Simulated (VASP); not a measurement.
# ReAu2O4 (F-43m) in VASP: further runs, part 2 of 2

VASP 6.6.1.

### Step 3. Single point, PBE

This run uses another cell than the first one, of 16.91 Å³/atom.

Contents of INCAR:

```
  PREC = Accurate
  ENCUT = 520
  EDIFF = 1E-6
  ISMEAR = 0
  SIGMA = 0.1
  LREAL = False
  LASPH = True
  NELM = 60
  ALGO = Normal
  ISIF = 2
  LWAVE = False
  LCHARG = False
  GGA = PE
  NBANDS = 36
```

Contents of KPOINTS:

```
regular mesh
0
Gamma
  8 8 8
```

Contents of POSCAR:

```
ReAu2O4
1.0
    0.0000000000      3.8971668002      3.8971668002
    3.8971668002      0.0000000000      3.8971668002
    3.8971668002      3.8971668002      0.0000000000
Re Au O
1 2 4
Direct
    0.7500000000      0.7500000000      0.7500000000
    0.5000000000      0.5000000000      0.5000000000
    0.2500000000      0.2500000000      0.2500000000
    0.8790338422      0.3628984734      0.8790338422
    0.8790338422      0.8790338422      0.8790338422
    0.3628984734      0.8790338422      0.8790338422
    0.8790338422      0.8790338422      0.3628984734
```

Potentials or basis: VASP PAW PBE potentials, release 64 (Re, Au, O).

Started as:

```console
cat potpaw_PBE.64/Re/POTCAR potpaw_PBE.64/Au/POTCAR potpaw_PBE.64/O/POTCAR > POTCAR
mpirun -np 1 vasp_std > vasp.out
```

OUTCAR:

```text
PREC = Accurate
   ENCUT = 520
   EDIFF = 1E-6
   ISMEAR = 0
   LREAL = False
   LASPH = True
   NELM = 60
   ISIF = 2
   GGA = PE

 ion  position               nearest neighbor table
   1  0.750  0.750  0.750-   4 1.74   6 1.74   7 1.74   5 1.74   2 3.38   2 3.38   2 3.38   2 3.38

   2  0.500  0.500  0.500-   3 3.38   3 3.38   3 3.38   1 3.38   1 3.38   1 3.38   3 3.38   1 3.38

   3  0.250  0.250  0.250-   2 3.38   2 3.38   2 3.38   2 3.38
   4  0.879  0.363  0.879-   1 1.74
   5  0.879  0.879  0.879-   1 1.74
   6  0.363  0.879  0.879-   1 1.74
   7  0.879  0.879  0.363-   1 1.74

  LATTYP: Found a face centered cubic cell.
 ALAT       =     7.7943336004

  Lattice vectors:

 A1 = (   0.0000000000,   3.8971668002,   3.8971668002)
 A2 = (   3.8971668002,   0.0000000000,   3.8971668002)
 A3 = (   3.8971668002,   3.8971668002,   0.0000000000)

Analysis of symmetry for initial positions (statically):
=====================================================================
 Subroutine PRICEL returns:
 Original cell was already a primitive cell.
[... 185 lines left out ...]
 fundamental gap:      0.0557962191
 Fermi energy:         2.0845191867

 k-point     1 :       0.0000    0.0000    0.0000
  band No.  band energies     occupation
      1     -16.2947      2.00000
      2     -15.4032      2.00000
      3     -15.4032      2.00000
      4     -15.4032      2.00000
      5      -3.4491      2.00000
      6      -3.4491      2.00000
[... 925 lines left out ...]
     35       8.2765      0.00000
     36       9.8677      0.00000

 [... further k-points ...]

------------------------ aborting loop because EDIFF is reached ----------------------------------------

  FORCE on cell =-STRESS in cart. coord.  units (eV):
  Direction    XX          YY          ZZ          XY          YZ          ZX
  --------------------------------------------------------------------------------------
  -------------------------------------------------------------------------------------
  Total        1.8226415      1.8226415      1.8226415      0.0000000     -0.0000000      0.0000000
  in kB       24.6680525     24.6680525     24.6680525      0.0000000     -0.0000000      0.0000000
  external PRESSURE =      24.6680525 kB  Pullay stress =       0.0000000 kB

 VOLUME and BASIS-vectors are now :
 -----------------------------------------------------------------------------
  energy-cutoff  :      520.00
  volume of cell :      118.38
      direct lattice vectors                 reciprocal lattice vectors
     0.000000000  3.897166800  3.897166800    -0.128298332  0.128298332  0.128298332
     3.897166800  0.000000000  3.897166800     0.128298332 -0.128298332  0.128298332
     3.897166800  3.897166800  0.000000000     0.128298332  0.128298332 -0.128298332

 POSITION                                       TOTAL-FORCE (eV/Angst)
 -----------------------------------------------------------------------------------
      5.84575      5.84575      5.84575         0.000000      0.000000      0.000000
      3.89717      3.89717      3.89717         0.000000      0.000000     -0.000000
      1.94858      1.94858      1.94858         0.000000      0.000000      0.000000
      4.84002      6.85148      4.84002        -0.483954      0.483954     -0.483954
      6.85148      6.85148      6.85148         0.483954      0.483954      0.483954
      6.85148      4.84002      4.84002         0.483954     -0.483954     -0.483954
      4.84002      4.84002      6.85148        -0.483954     -0.483954      0.483954
 -----------------------------------------------------------------------------------
    total drift:                                0.000002      0.000002      0.000002

  FREE ENERGIE OF THE ION-ELECTRON SYSTEM (eV)
  ---------------------------------------------------
  free  energy   TOTEN  =       -41.2267462945 eV

  energy  without entropy=      -41.2171736496  energy(sigma->0) =      -41.22195997
```

Wall time 96 s (1 thread of AMD EPYC 9R45 (Zen 5), shared host); peak memory 0.28 GiB.

What came out:

| Quantity | Value |
| --- | --- |
| Free energy | -41.2267 eV |
| Pressure | 2.5 GPa |
| Largest force | 0.838 eV/Å |
| Band gap on the k mesh | zero (an odd number of electrons rules out a gap without spin polarisation) |

Forces on the atoms (eV/Å):
```
Re   0.000  0.000  0.000
Au   0.000  0.000  0.000
Au   0.000  0.000  0.000
O   -0.484  0.484 -0.484
O    0.484  0.484  0.484
O    0.484 -0.484 -0.484
O   -0.484 -0.484  0.484
```

Levels at points of the mesh, in eV from the Fermi level:
| k point | band 23 | band 24 | band 25 | band 26 | band 27 | band 28 | band 29 | band 30 | band 31 | band 32 |
| --- | --- | --- | --- | --- | --- | --- | --- | --- | --- | --- |
| (0.00, 0.00, 0.00) | -1.34 | -1.34 | -1.34 | -1.34 | -1.34 | 3.01 | 3.01 | 3.01 | 4.47 | 4.47 |
| (0.50, 0.00, 0.00) | -1.48 | -1.36 | -1.36 | -1.33 | 0.37 | 0.52 | 3.09 | 3.09 | 4.18 | 4.85 |
| (0.50, 0.50, 0.00) | -1.67 | -1.43 | -1.29 | -1.29 | 0.10 | 0.60 | 3.25 | 3.55 | 4.68 | 4.68 |

Caveat: spin-orbit coupling is left out, which moves the levels of the heavy elements; an odd number of electrons without spin polarisation forces a metal; a magnetic or distorted state may lie lower.

### Step 4. Relaxation of cell and atoms, PBE

Contents of INCAR:

```
PREC     = Accurate       # precision mode
ENCUT    = 600            # plane-wave cutoff, eV
EDIFF    = 1E-6           # SCF threshold, eV
ISMEAR   = 0              # smearing method
SIGMA    = 0.1            # smearing width, eV
LREAL    = F              # projectors in reciprocal space
LASPH    = T              # aspherical terms in the spheres
NELM     = 60             # most SCF steps
ALGO     = Normal         # electronic algorithm
ISIF     = 3              # what is computed and relaxed
LWAVE    = F              # write WAVECAR
LCHARG   = F              # write CHGCAR
GGA      = PE             # functional
IBRION   = 2              # ionic algorithm
NSW      = 100            # ionic steps
EDIFFG   = -0.01          # ionic threshold
```

Contents of KPOINTS:

```
Automatic mesh
0
Gamma
  8 8 8
```

Contents of POSCAR:

```
ReAu2O4
1.0
    0.0000000000      3.8824588553      3.8824588553
    3.8824588553      0.0000000000      3.8824588553
    3.8824588553      3.8824588553      0.0000000000
Re Au O
1 2 4
Direct
    0.7500000000      0.7500000000      0.7500000000
    0.5000000000      0.5000000000      0.5000000000
    0.2500000000      0.2500000000      0.2500000000
    0.8794713001      0.3615860996      0.8794713001
    0.8794713001      0.8794713001      0.8794713001
    0.3615860996      0.8794713001      0.8794713001
    0.8794713001      0.8794713001      0.3615860996
```

Started as:

```console
cat potpaw_PBE.64/Re/POTCAR potpaw_PBE.64/Au/POTCAR potpaw_PBE.64/O/POTCAR > POTCAR
mpirun -np 1 vasp_std > vasp.out
```

It took 6 min on 1 thread of AMD EPYC 9R45 (Zen 5), shared host; peak memory 0.38 GiB.

Results (log left out):

```yaml
Free_energy: -41.2583 eV
Relaxed_volume: 16.88 Å³/atom
Relaxed_cell: a = 5.508 Å, b = 5.508 Å, c = 5.508 Å, α = 60.00°, β = 60.00°, γ = 60.00°
Space_group_after_relaxing_to_0.1_Å: F-43m (No. 216)
Energy_gained_by_relaxing: 3.7 meV/atom
Ionic_steps: 5
Pressure_after_relaxing: 0.1 GPa
Largest_force_after_relaxing: 0.006 eV/Å
Band_gap_on_the_k_mesh: zero (an odd number of electrons rules out a gap without spin polarisation)
```

Forces on the atoms (eV/Å):
```
Re   0.000  0.000  0.000
Au   0.000  0.000  0.000
Au   0.000  0.000  0.000
O   -0.003  0.003 -0.003
O    0.003  0.003  0.003
O    0.003 -0.003 -0.003
O   -0.003 -0.003  0.003
```

Step by step:
| step | energy change (eV) | largest force (eV/Å) | pressure (GPa) | volume (Å³) |
| --- | --- | --- | --- | --- |
| 1 | 0.0000 | 0.8482 | 2.83 | 117.04 |
| 2 | 0.2306 | 2.3719 | -7.79 | 122.12 |
| 3 | -0.0262 | 0.0292 | -0.02 | 118.21 |
| 4 | -0.0262 | 0.0111 | 0.03 | 118.19 |
| 5 | -0.0262 | 0.0057 | 0.08 | 118.16 |

Final structure:
```cif
data_structure
_symmetry_space_group_name_H-M 'P 1'
_symmetry_Int_Tables_number 1
_cell_length_a 5.5081
_cell_length_b 5.5081
_cell_length_c 5.5081
_cell_angle_alpha 60.000
_cell_angle_beta 60.000
_cell_angle_gamma 60.000
_cell_volume 118.16
loop_
_atom_site_label
_atom_site_type_symbol
_atom_site_fract_x
_atom_site_fract_y
_atom_site_fract_z
_atom_site_occupancy
Re1 Re 0.75000 0.75000 0.75000 1
Au1 Au 0.50000 0.50000 0.50000 1
Au2 Au 0.25000 0.25000 0.25000 1
O1 O 0.88018 0.35945 0.88018 1
O2 O 0.88018 0.88018 0.88018 1
O3 O 0.35945 0.88018 0.88018 1
O4 O 0.88018 0.88018 0.35945 1
```

Levels at points of the mesh, in eV from the Fermi level:
| k point | band 25 | band 26 | band 27 | band 28 | band 29 | band 30 |
| --- | --- | --- | --- | --- | --- | --- |
| (0.00, 0.00, 0.00) | -1.33 | -1.33 | -1.33 | 2.84 | 2.84 | 3.01 |
| (0.50, 0.00, 0.00) | -1.36 | -1.32 | 0.37 | 0.52 | 2.94 | 2.94 |
| (0.50, 0.50, 0.00) | -1.29 | -1.29 | 0.10 | 0.59 | 3.08 | 3.39 |

Caveat: spin-orbit coupling is left out, which moves the levels of the heavy elements; an odd number of electrons without spin polarisation forces a metal; a magnetic or distorted state may lie lower.

### Step 5. The runs side by side

| task | spin | cell | k mesh | cutoff (eV) | smearing | gap on the mesh (eV) | pressure (GPa) | largest force (eV/Å) |
| --- | --- | --- | --- | --- | --- | --- | --- | --- |
| single point | collinear | a = 5.491 Å, angles 60.0°, 7 atoms, atomic positions A | 3 × 3 × 3 | 520 | gaussian 0.15 eV | none | 2.7 | 0.85 |
| single point | off | a = 5.511 Å, angles 60.0°, 7 atoms, atomic positions B | 8 × 8 × 8 | 520 | gaussian 0.1 eV | none | 2.5 | 0.84 |
| relaxation of cell and atoms | off | relaxed from a = 5.491 Å, angles 60.0°, 7 atoms, atomic positions A | 8 × 8 × 8 | 600 | gaussian 0.1 eV | none | 0.1 | 0.01 |

Alike in all rows: level PBE; potentials or basis VASP PAW PBE potentials, release 64 (Re, Au, O).

Caveats: some runs use coarse meshes; spin-orbit coupling is left out, which moves the levels of the heavy elements; an odd number of electrons without spin polarisation forces a metal (at least some runs); a magnetic or distorted state may lie lower (at least some runs).

Absolute energies hang on the potentials; compare differences alone.

The gap in the log of VASP goes by the Fermi energy; the results here count the filled bands.